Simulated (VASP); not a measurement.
A run of VASP 6.6.1 is set up as follows.

File POSCAR:

```
BAs
1.0
   -0.0121574036      2.3795054711      2.3966876287
    2.3795054711     -0.0121574036      2.3966876287
    2.3673480675      2.3673480675      0.0000000000
B As
1 1
Direct
   -0.0004215647     -0.0004215647      0.0004215647
    0.2504215647      0.2504215647      0.2495784353
```

INCAR.step1

```
ALGO = Normal
EDIFF = 1E-5
ENCUT = 550
GGA = PE
GGA_COMPAT = False
ISMEAR = 0
LASPH = True
LCHARG = False
LREAL = False
LSORBIT = True
LWAVE = True
MAGMOM = 0 0 0 0 0 0
NBANDS = 20
NELM = 200
PREC = Accurate
SIGMA = 0.01
```

The input INCAR.step2:

```
ALGO = Normal
EDIFF = 1E-6
ENCUT = 550
GGA_COMPAT = False
ISIF = 2
ISMEAR = 0
ISTART = 1
LASPH = True
LCHARG = False
LMIXTAU = True
LORBIT = 11
LORBMOM = True
LREAL = False
LSORBIT = True
LWAVE = False
MAGMOM = 0 0 0 0 0 0
METAGGA = R2SCAN
NBANDS = 20
NELM = 200
PREC = Accurate
SIGMA = 0.01
```

File KPOINTS:

```
k-points
0
Gamma
  8 8 8
```

Potentials or basis: VASP PAW PBE potentials, release 64 (B, As).

Launch:

```bash
$ cat potpaw_PBE.64/B/POTCAR potpaw_PBE.64/As/POTCAR > POTCAR
$ cp INCAR.step1 INCAR
$ mpirun -np 1 vasp_ncl > vasp.out
$ cp INCAR.step2 INCAR
$ mpirun -np 1 vasp_ncl > vasp.out
```

Task: Estimate the net moment.

Result: 0.00 μB per cell.

Task: Estimate the pressure.

Result: 1.5 GPa.

Moments on the atoms (μB; x, y, z):
```
B   0.00 0.00 0.00
As  0.00 0.00 0.00
```

Caveat: the PAW data sets were made with another functional, which shifts forces and pressure a little.

The r2SCAN single point with spin-orbit coupling behind this (2 atoms in its input) took 35 min on one MPI rank of virtual AMD Turin. The host was shared, so the time is rough.
